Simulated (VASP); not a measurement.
# La2S (CdCl2 type) (R-3m) in VASP: single point with PBEsol

Aim: the single point of La2S (CdCl2 type) with PBEsol.

All numbers are computed with VASP 6.6.1; they aren't measurements. Logs are shortened: lines on timing, memory, paths and dates and some standing lists are left out, and cuts for length are marked.

## 1. The cell of the first run

It takes space group R-3m (No. 166, trigonal). The conventional cell has a = 4.015 Å, b = 4.015 Å, c = 20.033 Å, α = 90.00°, β = 90.00°, γ = 120.00°. S (site symmetry -3m) has 6 La at 2.84 Å within 3.7 Å. La (site symmetry 3m) has 3 S at 2.84 Å within 3.7 Å.

## 2. Single point, PBEsol

POSCAR

```
La2S
1.0
    2.0074126024     -1.1589802064      6.6778218029
    0.0000000000      2.3179604128      6.6778218029
   -2.0074126024     -1.1589802064      6.6778218029
S La
1 2
Direct
    0.0000000000      0.0000000000      0.0000000000
    0.2514278861      0.2514278861      0.2514278861
    0.7485721139      0.7485721139      0.7485721139
```

INCAR.step1

```
ALGO     = Normal         # electronic algorithm
EDIFF    = 1E-6           # SCF threshold, eV
ENCUT    = 520            # plane-wave cutoff, eV
GGA      = PS             # functional
ISIF     = 2              # what is computed and relaxed
ISMEAR   = -1             # smearing method
LASPH    = T              # aspherical terms in the spheres
LCHARG   = T              # write CHGCAR
LMAXMIX  = 6              # l up to which the mixer works
LREAL    = F              # projectors in reciprocal space
LWAVE    = F              # write WAVECAR
NBANDS   = 21             # bands
NELM     = 100            # most SCF steps
PREC     = Accurate       # precision mode
SIGMA    = 0.05           # smearing width, eV
```

KPOINTS.step1

```
k-points
0
Gamma
  11 11 11
```

INCAR.step2

```
ALGO     = Normal         # electronic algorithm
EDIFF    = 1E-6           # SCF threshold, eV
ENCUT    = 520            # plane-wave cutoff, eV
GGA      = PS             # functional
ICHARG   = 11             # starting density
ISIF     = 2              # what is computed and relaxed
ISMEAR   = -5             # smearing method
LASPH    = T              # aspherical terms in the spheres
LCHARG   = F              # write CHGCAR
LMAXMIX  = 6              # l up to which the mixer works
LORBIT   = 11             # projections on sites
LREAL    = F              # projectors in reciprocal space
LWAVE    = F              # write WAVECAR
NEDOS    = 1001           # points of the DOS
NELM     = 100            # most SCF steps
PREC     = Accurate       # precision mode
SIGMA    = 0.05           # smearing width, eV
```

KPOINTS.step2

```
k-points
0
Gamma
  17 17 17
```

Potentials or basis: VASP PAW PBE potentials, release 64 (S, La).

Launch:

```
> cat potpaw_PBE.64/S/POTCAR potpaw_PBE.64/La/POTCAR > POTCAR
> cp INCAR.step1 INCAR
> cp KPOINTS.step1 KPOINTS
> mpirun -np 1 vasp_std > vasp.out
> cp INCAR.step2 INCAR
> cp KPOINTS.step2 KPOINTS
> mpirun -np 1 vasp_std > vasp.out
```

OUTCAR:

```text
EDIFF = 1E-6
   ENCUT = 520
   GGA = PS
   ICHARG = 11
   ISIF = 2
   ISMEAR = -5
   LASPH = T
   LORBIT = 11
   LREAL = F
   NELM = 100
   PREC = Accurate

 ion  position               nearest neighbor table
   1  0.000  0.000  0.000-   3 2.84   2 2.84   3 2.84   2 2.84   2 2.84   3 2.84
   2  0.251  0.251  0.251-   1 2.84   1 2.84   1 2.84
   3  0.749  0.749  0.749-   1 2.84   1 2.84   1 2.84

  LATTYP: Found a trigonal (rhomboedric) cell.
 ALAT       =     7.0686805350
 COS(alpha) =     0.8387028925

  Lattice vectors:

 A1 = (   2.0074126024,  -1.1589802064,   6.6778218029)
 A2 = (   0.0000000000,   2.3179604128,   6.6778218029)
 A3 = (  -2.0074126024,  -1.1589802064,   6.6778218029)

Analysis of symmetry for initial positions (statically):
=====================================================================
 Subroutine PRICEL returns:
 Original cell was already a primitive cell.

 Routine SETGRP: Setting up the symmetry group for a
 trigonal (rhombohedral) supercell.

 Subroutine GETGRP returns: Found 12 space group operations
 (whereof 12 operations were pure point group operations)
 out of a pool of 12 trial point group operations.

The static configuration has the point symmetry D_3d.

Analysis of symmetry for dynamics (positions and initial velocities):
=====================================================================
 Subroutine PRICEL returns:
 Original cell was already a primitive cell.

 Routine SETGRP: Setting up the symmetry group for a
 trigonal (rhombohedral) supercell.

 Subroutine GETGRP returns: Found 12 space group operations
 (whereof 12 operations were pure point group operations)
 out of a pool of 12 trial point group operations.

The dynamic configuration has the point symmetry D_3d.

 Subroutine INISYM returns: Found 12 space group operations
 (whereof 12 operations are pure point group operations),
 and found     1 'primitive' translations

----------------------------------------------------------------------------------------

                                     Primitive cell

  volume of cell :      93.2178

  direct lattice vectors                    reciprocal lattice vectors
     2.007412602 -1.158980206  6.677821803     0.249076846 -0.143804584  0.049916476
     0.000000000  2.317960413  6.677821803     0.000000000  0.287609168  0.049916476
    -2.007412602 -1.158980206  6.677821803    -0.249076846 -0.143804584  0.049916476

  length of vectors
[... 96 lines left out ...]
   PSTRESS=    0.0 pullay stress
   NELECT =      28.0000    total number of electrons
   NUPDOWN=      -1.0000    fix difference up-down
   EMIN   =  10.00;   EMAX   =-10.00  energy-range for DOS
   EFERMI =   0.00;   METHOD = LEGACY
   ISMEAR =    -5;   SIGMA  =   0.05  broadening in eV -4-tet -1-fermi 0-gaus
   EFERMI_NEDOS =   21; number of points for ismear=-14 and -15
   IALGO  =     38    algorithm
   IMIX   =      4    mixing-type and parameters
     AMIX     =   0.40;   BMIX     =  1.00
     AMIX_MAG =   1.60;   BMIX_MAG =  1.00
  volume/ion in A,a.u.               =      31.07       209.69
  Fermi-wavevector in a.u.,A,eV,Ry     =   1.096380  2.071859 16.354883  1.202050
  Thomas-Fermi vector in A             =   2.232721
   LORBIT       =     11    0 simple, 1 ext, 2 COOP (PROOUT), +10 PAW based schemes
   GGA     = PS    functional components
   LHFCALC =     F    Hartree Fock is set to
   AEXX    =    0.0000 exact exchange contribution
   IVDW    =     0    specifies the selected vdW correction
   LEPSILON=     F    determine dielectric tensor
   LRPA    =     F    only Hartree local field effects (RPA)
 non-spin polarized calculation
 Fermi weights with tetrahedron method with Bloechl corrections
  energy-cutoff  :      520.00
  volume of cell :       93.22
 maximum number of plane-waves:      2542
 NGX is ok and might be reduce to    54

 number of electron      28.0000000 magnetization

 Free energy of the ion-electron system (eV)
  ---------------------------------------------------
  ext. energy  EPLUGINS =         0.00000000
  ---------------------------------------------------
  free energy    TOTEN  =       -19.01347644 eV

  energy without entropy =      -19.01347644  energy(sigma->0) =      -19.01347644

 E-fermi :   7.5030     XC(G=0):  -9.6772

 val. band max:        7.5284027100   @ k =  -0.2941   0.2941  -0.0000
 cond. band min:       7.4666930612   @ k =   0.4118   0.2353   0.0588
 fundamental gap:     -0.0617096489
 Fermi energy:         7.5030013087

 k-point     1 :       0.0000    0.0000    0.0000
  band No.  band energies     occupation
      1     -25.3790      2.00000
      2     -25.2894      2.00000
      3      -9.9980      2.00000
      4      -8.8107      2.00000
      5      -8.8107      2.00000
      6      -8.7732      2.00000
[... 481 lines left out ...]
      5      -8.9450      2.00000
      6      -8.8477      2.00000
[... 10 lines left out ...]
     17       8.5095      0.00000
     18       8.7841      0.00000

 [... further k-points ...]

------------------------ aborting loop because EDIFF is reached ----------------------------------------

  FORCE on cell =-STRESS in cart. coord.  units (eV):
  Direction    XX          YY          ZZ          XY          YZ          ZX
  --------------------------------------------------------------------------------------
  -------------------------------------------------------------------------------------
  Total       -0.1131820     -0.1131820     -0.2840316     -0.0000000     -0.0000000     -0.0000000
  in kB       -1.9453110     -1.9453110     -4.8817837     -0.0000000     -0.0000000     -0.0000000
  external PRESSURE =      -2.9241353 kB  Pullay stress =       0.0000000 kB

 VOLUME and BASIS-vectors are now :
 -----------------------------------------------------------------------------
  energy-cutoff  :      520.00
  volume of cell :       93.22
      direct lattice vectors                 reciprocal lattice vectors
     2.007412602 -1.158980206  6.677821803     0.249076846 -0.143804584  0.049916476
     0.000000000  2.317960413  6.677821803     0.000000000  0.287609168  0.049916476
    -2.007412602 -1.158980206  6.677821803    -0.249076846 -0.143804584  0.049916476

 POSITION                                       TOTAL-FORCE (eV/Angst)
 -----------------------------------------------------------------------------------
      0.00000      0.00000      0.00000         0.000000      0.000000      0.000000
      0.00000      0.00000      5.03697         0.000000      0.000000     -0.078723
      0.00000      0.00000     14.99649         0.000000      0.000000      0.078723
 -----------------------------------------------------------------------------------
    total drift:                               -0.000000      0.000000     -0.000000

  FREE ENERGIE OF THE ION-ELECTRON SYSTEM (eV)
  ---------------------------------------------------
  free  energy   TOTEN  =       -19.0134764367 eV

  energy  without entropy=      -19.0134764367  energy(sigma->0) =      -19.01347644

 total charge

# of ion       s       p       d       f       tot
--------------------------------------------------
    1        1.326   2.401   0.000   0.000   3.727
    2        2.045   5.616   0.770   0.114   8.545
    3        2.045   5.616   0.770   0.114   8.545
--------------------------------------------------
tot          5.417  13.634   1.540   0.228  20.818
```

OUTCAR.step1:

```text
EDIFF = 1E-6
   ENCUT = 520
   GGA = PS
   ISIF = 2
[... 803 lines left out ...]
      0.00000      0.00000      0.00000         0.000000     -0.000000     -0.000000
      0.00000      0.00000      5.03697        -0.000000      0.000000     -0.000302
      0.00000      0.00000     14.99649        -0.000000      0.000000      0.000302
 -----------------------------------------------------------------------------------
    total drift:                                0.000000      0.000000     -0.000000

  FREE ENERGIE OF THE ION-ELECTRON SYSTEM (eV)
  ---------------------------------------------------
  free  energy   TOTEN  =       -19.0315033461 eV

  energy  without entropy=      -18.9989023890  energy(sigma->0) =      -19.01520287
```

OSZICAR.step1:

```text
N       E                     dE             d eps       ncg     rms          rms(c)
DAV:   1     0.308636474682E+03    0.30864E+03   -0.10142E+04  6140   0.178E+03
DAV:   2     0.296781119813E+02   -0.27896E+03   -0.27227E+03  9596   0.319E+02
DAV:   3    -0.153686829585E+02   -0.45047E+02   -0.43613E+02  9028   0.168E+02
DAV:   4    -0.190088627183E+02   -0.36402E+01   -0.35714E+01 12088   0.408E+01
DAV:   5    -0.193626729712E+02   -0.35381E+00   -0.35196E+00 10288   0.106E+01    0.627E+00
DAV:   6    -0.190446804174E+02    0.31799E+00   -0.26588E+00 12080   0.868E+00    0.360E+00
DAV:   7    -0.190370874861E+02    0.75929E-02   -0.17652E-01 10360   0.299E+00    0.204E+00
DAV:   8    -0.190311847400E+02    0.59027E-02   -0.34671E-02 12080   0.171E+00    0.292E-01
DAV:   9    -0.190310528297E+02    0.13191E-03   -0.28275E-03 10344   0.382E-01    0.147E-01
DAV:  10    -0.190313076045E+02   -0.25477E-03   -0.15621E-03 11856   0.299E-01    0.608E-02
DAV:  11    -0.190313872387E+02   -0.79634E-04   -0.17363E-04 10208   0.860E-02    0.413E-02
DAV:  12    -0.190314815799E+02   -0.94341E-04   -0.48677E-04  9904   0.138E-01    0.147E-02
DAV:  13    -0.190315043439E+02   -0.22764E-04   -0.16675E-04 12136   0.632E-02    0.165E-02
DAV:  14    -0.190315033461E+02    0.99780E-06   -0.79594E-06  9952   0.194E-02
   1 F= -.19031503E+02 E0= -.19015203E+02  d E =-.326010E-01
```

Run time: 23 min. Hardware: 1 thread of Intel Xeon 6975P-C (Granite Rapids), shared host; peak memory 1.1 GiB.

What came out:

| Quantity | Value |
| --- | --- |
| Valence electrons inside the program's atomic spheres | S 3.73; La 8.54 |

Caveat: the PAW data sets were made with another functional, which shifts forces and pressure a little; spin-orbit coupling is left out, which moves the levels of the heavy elements.
